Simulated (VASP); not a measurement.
# Ir (P6_3/mmc) in VASP: relaxation of cell and atoms with PBEsol

Aim: the relaxation of cell and atoms of Ir with PBEsol.

Program: VASP 6.6.1. These are calculated values, not measurements. Logs are shortened: lines on timing, memory, paths and dates and some standing lists are left out, and cuts for length are marked.

**1. The cell of the first run**

The structure is hexagonal, space group P6_3/mmc (No. 194). Conventional cell: a = 2.714 Å, b = 2.714 Å, c = 4.426 Å, α = 90.00°, β = 90.00°, γ = 120.00°. Within 3.6 Å of Ir (site symmetry -6m2) lie 12 Ir at 2.71 Å.

This isn't the form of Ir at room conditions, which is fcc.

**2. Relaxation of cell and atoms, PBEsol**

File INCAR:

```
SYSTEM = Ir
PREC = Accurate
ENCUT = 600
EDIFF = 1E-6
ISMEAR = 0
SIGMA = 0.1
LREAL = .False.
LASPH = .True.
NELM = 80
ALGO = Normal
ISIF = 3
LWAVE = .False.
LCHARG = .False.
GGA = PS
IBRION = 2
NSW = 80
EDIFFG = -0.01
```

File KPOINTS:

```
Automatic mesh
0
Gamma
  18 18 10
  0 0 0
```

File POSCAR:

```
Ir
1.0
    2.7138766430      0.0000000000      0.0000000000
   -1.3569383215      2.3502861156      0.0000000000
    0.0000000000      0.0000000000      4.4261179587
Ir
2
Direct
    0.3333333333      0.6666666667      0.2500000000
    0.6666666667      0.3333333333      0.7500000000
```

Potentials or basis: VASP PAW PBE potentials, release 64 (Ir).

On the command line:

```console
> cat potpaw_PBE.64/Ir/POTCAR > POTCAR
> mpirun -np 1 vasp_std > vasp.out
```

OUTCAR:

```text
SYSTEM = Ir
   PREC = Accurate
   ENCUT = 600
   EDIFF = 1E-6
   ISMEAR = 0
   LREAL = .False.
   LASPH = .True.
   NELM = 80
   ISIF = 3
   GGA = PS
   IBRION = 2
   NSW = 80
   EDIFFG = -0.01

 ion  position               nearest neighbor table
   1  0.333  0.667  0.250-   2 2.71   2 2.71   2 2.71   2 2.71   2 2.71   2 2.71
   2  0.667  0.333  0.750-   1 2.71   1 2.71   1 2.71   1 2.71   1 2.71   1 2.71

  LATTYP: Found a hexagonal cell.
 ALAT       =     2.7138766430
 C/A-ratio  =     1.6309208343

  Lattice vectors:

 A1 = (   2.7138766430,   0.0000000000,   0.0000000000)
 A2 = (  -1.3569383215,   2.3502861156,   0.0000000000)
 A3 = (   0.0000000000,   0.0000000000,   4.4261179587)

Analysis of symmetry for initial positions (statically):
=====================================================================
 Subroutine PRICEL returns:
 Original cell was already a primitive cell.

 Routine SETGRP: Setting up the symmetry group for a
 hexagonal supercell.

 Subroutine GETGRP returns: Found 24 space group operations
 (whereof 12 operations were pure point group operations)
 out of a pool of 24 trial point group operations.

The static configuration has the point symmetry D_3d.
 The point group associated with its full space group is D_6h.

Analysis of symmetry for dynamics (positions and initial velocities):
=====================================================================
 Subroutine PRICEL returns:
 Original cell was already a primitive cell.

 Routine SETGRP: Setting up the symmetry group for a
 hexagonal supercell.

 Subroutine GETGRP returns: Found 24 space group operations
 (whereof 12 operations were pure point group operations)
 out of a pool of 24 trial point group operations.

The dynamic configuration has the point symmetry D_3d.
 The point group associated with its full space group is D_6h.

 Subroutine INISYM returns: Found 24 space group operations
 (whereof 12 operations are pure point group operations),
 and found     1 'primitive' translations

----------------------------------------------------------------------------------------

                                     Primitive cell

  volume of cell :      28.2315

  direct lattice vectors                    reciprocal lattice vectors
     2.713876643  0.000000000  0.000000000     0.368476586  0.212740056  0.000000000
    -1.356938321  2.350286116  0.000000000     0.000000000  0.425480112  0.000000000
     0.000000000  0.000000000  4.426117959     0.000000000  0.000000000  0.225931620

  length of vectors
[... 106 lines left out ...]
   LORBIT       =      0    0 simple, 1 ext, 2 COOP (PROOUT), +10 PAW based schemes
   GGA     = PS    functional components
   LHFCALC =     F    Hartree Fock is set to
   AEXX    =    0.0000 exact exchange contribution
   IVDW    =     0    specifies the selected vdW correction
   LEPSILON=     F    determine dielectric tensor
   LRPA    =     F    only Hartree local field effects (RPA)
 conjugate gradient relaxation of ions
 non-spin polarized calculation
 Gauss-broadening in eV      SIGMA  =   0.10
  energy-cutoff  :      600.00
  volume of cell :       28.23
 maximum number of plane-waves:       966
 NGX is ok and might be reduce to    24

--------------------------------------- Ionic step        1  -------------------------------------------

 number of electron      18.0000001 magnetization

 Free energy of the ion-electron system (eV)
  ---------------------------------------------------
  ext. energy  EPLUGINS =         0.00000000
  ---------------------------------------------------
  free energy    TOTEN  =       -19.49148750 eV

  energy without entropy =      -19.48137575  energy(sigma->0) =      -19.48643163

------------------------ aborting loop because EDIFF is reached ----------------------------------------

  FORCE on cell =-STRESS in cart. coord.  units (eV):
  Direction    XX          YY          ZZ          XY          YZ          ZX
  --------------------------------------------------------------------------------------
  -------------------------------------------------------------------------------------
  Total        0.3036271      0.3036271     -0.1174117      0.0000000      0.0000000      0.0000000
  in kB       17.2312674     17.2312674     -6.6632810      0.0000000      0.0000000      0.0000000
  external PRESSURE =       9.2664179 kB  Pullay stress =       0.0000000 kB
[... 131 lines left out ...]
--------------------------------------- Ionic step        5  -------------------------------------------

 number of electron      18.0000000 magnetization

 Free energy of the ion-electron system (eV)
  ---------------------------------------------------
  ext. energy  EPLUGINS =         0.00000000
  ---------------------------------------------------
  free energy    TOTEN  =       -19.49251090 eV

  energy without entropy =      -19.48245513  energy(sigma->0) =      -19.48748301

 E-fermi :  10.3741     XC(G=0): -14.0998

 val. band max:       10.3684571864   @ k =   0.3333   0.3333   0.1000
 cond. band min:      10.3742604700   @ k =   0.3333   0.0000   0.4000
 fundamental gap:      0.0058032836
 Fermi energy:        10.3741129465

 k-point     1 :       0.0000    0.0000    0.0000
  band No.  band energies     occupation
      1      -0.9459      2.00000
      2       2.1252      2.00000
      3       6.3941      2.00000
      4       6.4948      2.00000
      5       6.4948      2.00000
      6       7.1602      2.00000
      7       7.1602      2.00000
      8       7.9677      2.00000
      9       7.9677      2.00000
     10       9.4839      2.00000
     11      10.6422      0.00015
     12      10.6422      0.00015
     13      17.4168      0.00000
[... 354 lines left out ...]
  band No.  band energies     occupation
      1       3.0966      2.00000
      2       3.1902      2.00000
      3       3.5201      2.00000
      4       6.0930      2.00000
      5       6.2528      2.00000
      6       6.7584      2.00000
      7       7.3452      2.00000
      8      10.5384      0.02018
      9      11.0097      0.00000
     10      11.1427      0.00000
     11      12.9138      0.00000
     12      16.0650      0.00000
     13      18.4981      0.00000

 [... further k-points ...]

------------------------ aborting loop because EDIFF is reached ----------------------------------------

  FORCE on cell =-STRESS in cart. coord.  units (eV):
  Direction    XX          YY          ZZ          XY          YZ          ZX
  --------------------------------------------------------------------------------------
  -------------------------------------------------------------------------------------
  Total       -0.0039036     -0.0039036      0.0003899     -0.0000000     -0.0000000      0.0000000
  in kB       -0.2210010     -0.2210010      0.0220746     -0.0000000     -0.0000000      0.0000000
  external PRESSURE =      -0.1399758 kB  Pullay stress =       0.0000000 kB
[... 17 lines left out ...]
  FREE ENERGIE OF THE ION-ELECTRON SYSTEM (eV)
  ---------------------------------------------------
  free  energy   TOTEN  =       -19.4925108977 eV

  energy  without entropy=      -19.4824551277  energy(sigma->0) =      -19.48748301

 reached required accuracy - stopping structural energy minimisation
```

OSZICAR:

```text
N       E                     dE             d eps       ncg     rms          rms(c)
DAV:   1     0.162789464443E+03    0.16279E+03   -0.94363E+03  5772   0.156E+03
DAV:   2    -0.134218180687E+02   -0.17621E+03   -0.16295E+03  5887   0.389E+02
DAV:   3    -0.205910482659E+02   -0.71692E+01   -0.66860E+01  7097   0.864E+01
DAV:   4    -0.207225744145E+02   -0.13153E+00   -0.13027E+00  6260   0.110E+01
[... 33 lines left out ...]
DAV:   1    -0.194938373662E+02   -0.18694E-02   -0.75168E-02  6117   0.287E+00    0.264E-01
DAV:   2    -0.194927598945E+02    0.10775E-02   -0.14740E-03  6996   0.502E-01    0.107E-01
DAV:   3    -0.194925168062E+02    0.24309E-03   -0.53834E-04  6894   0.267E-01    0.325E-02
DAV:   4    -0.194925115562E+02    0.52501E-05   -0.42984E-05  6237   0.896E-02    0.899E-03
DAV:   5    -0.194925108977E+02    0.65849E-06   -0.26697E-06  4655   0.214E-02
   5 F= -.19492511E+02 E0= -.19487483E+02  d E =-.247313E-03
```

Run time: 82 s. Hardware: 1 thread of Intel Xeon 6975P-C (Granite Rapids), shared host; peak memory 0.24 GiB.

What came out:

- Free energy: -19.4925 eV
- Relaxed volume: 14.15 Å³/atom
- Relaxed cell: a = 2.722 Å, b = 2.722 Å, c = 4.412 Å, α = 90.00°, β = 90.00°, γ = 120.00°
- Space group after relaxing (to 0.1 Å): P6_3/mmc (No. 194)
- Energy gained by relaxing: 0.5 meV/atom
- Ionic steps: 5
- Pressure after relaxing: 0.0 GPa
- Band gap on the k mesh: zero (bands 9 and 10 overlap by 3.36 eV)

Step by step:
```
step  energy change (eV)  largest force (eV/Å)  pressure (GPa)  volume (Å³)
   1              0.0000                0.0000            0.93        28.23
   2              0.0023                0.0000           -3.52        28.57
   3             -0.0008                0.0000           -0.61        28.34
   4             -0.0005                0.0000            0.89        28.24
   5             -0.0010                0.0000           -0.01        28.30
```

Final structure:
```cif
data_structure
_symmetry_space_group_name_H-M 'P 1'
_symmetry_Int_Tables_number 1
_cell_length_a 2.7215
_cell_length_b 2.7215
_cell_length_c 4.4119
_cell_angle_alpha 90.000
_cell_angle_beta 90.000
_cell_angle_gamma 120.000
_cell_volume 28.30
loop_
_atom_site_label
_atom_site_type_symbol
_atom_site_fract_x
_atom_site_fract_y
_atom_site_fract_z
_atom_site_occupancy
Ir1 Ir 0.33333 0.66667 0.25000 1
Ir2 Ir 0.66667 0.33333 0.75000 1
```

Caveat: the PAW data sets were made with another functional, which shifts forces and pressure a little; spin-orbit coupling is left out, which moves the levels of the heavy elements.
